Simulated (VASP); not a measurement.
Set up this calculation in VASP 6.6.1, as the native input.

```yaml
Task: single point
Functional: PBE
Potentials_or_basis: VASP PAW PBE potentials, release 64 (Rh_pv)
Cutoff: 520 eV
k_mesh: 16 × 16 × 16
Occupations: gaussian, width 0.1 eV
Spin: no spin polarisation
Dipole_correction: no
Further_INCAR_settings: ALGO = Normal; EDIFF = 1e-06; NBANDS = 14
```

The structure of Rh lies in POSCAR:

```
Rh
1.0
    0.0000000000      1.9151902033      1.9151902033
    1.9151902033      0.0000000000      1.9151902033
    1.9151902033      1.9151902033      0.0000000000
Rh
1
Direct
    0.0000000000      0.0000000000      0.0000000000
```

The input as run:

INCAR

```
SYSTEM = Rh
ALGO = Normal
EDIFF = 1E-6
ENCUT = 520
GGA = PE
ISIF = 2
ISMEAR = 0
LASPH = .TRUE.
LCHARG = .FALSE.
LREAL = .FALSE.
LWAVE = .FALSE.
NBANDS = 14
NELM = 100
PREC = Accurate
SIGMA = 0.1
```

KPOINTS

```
k-points
0
G
  16 16 16
  0 0 0
```

Potentials or basis: VASP PAW PBE potentials, release 64 (Rh_pv).

Run with:

```bash
$ cat potpaw_PBE.64/Rh_pv/POTCAR > POTCAR
$ mpirun -np 1 vasp_std > vasp.out
```

Results of the run:

* Pressure: 0.0 GPa
* Band gap on the k mesh: zero (an odd number of electrons rules out a gap without spin polarisation)

It took 9.2 s on 1 thread of Intel(R) Xeon(R) 6975P-C (Granite Rapids) (shared host), peak memory 0.14 GiB.
